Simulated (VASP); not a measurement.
Input of a VASP 6.6.1 run:

The input INCAR:

```
  PREC = Accurate
  ENCUT = 520
  EDIFF = 1E-6
  ISMEAR = -1
  SIGMA = 0.02
  LREAL = F
  LASPH = T
  NELM = 60
  ALGO = Normal
  ISIF = 2
  LWAVE = F
  LCHARG = F
  GGA = PE
  NBANDS = 26
```

KPOINTS

```
Automatic mesh
0
Gamma
  12 12 6
```

The input POSCAR:

```
GaN
1.0
    3.4188379246      0.0000000000      0.0000000000
   -1.7094189623      2.9608004941      0.0000000000
    0.0000000000      0.0000000000      4.5014204732
Ga N
2 2
Direct
    0.3333333333      0.6666666667      0.2500000000
    0.6666666667      0.3333333333      0.7500000000
    0.6666666667      0.3333333333      0.2500000000
    0.3333333333      0.6666666667      0.7500000000
```

Potentials or basis: VASP PAW PBE potentials, release 64 (Ga_d, N).

The run is started by

```sh
$ cat potpaw_PBE.64/Ga_d/POTCAR potpaw_PBE.64/N/POTCAR > POTCAR
$ mpirun -np 1 vasp_std > vasp.out
```

(1) Estimate the band gap on the k mesh.

(2) What does it give for the pressure?

Results:

(1) 1.34 eV.

(2) -0.7 GPa.

Caveat: the cell differs from its parent crystal (epitaxial xy strain +3.6%); the stress differs along the axes, from -4 to 6 GPa.

The PBE single point behind this (4 atoms in its input) took 41 s of wall time on one MPI rank of Intel Xeon 6975P-C (Granite Rapids). The host was shared with other jobs, which can slow a run.
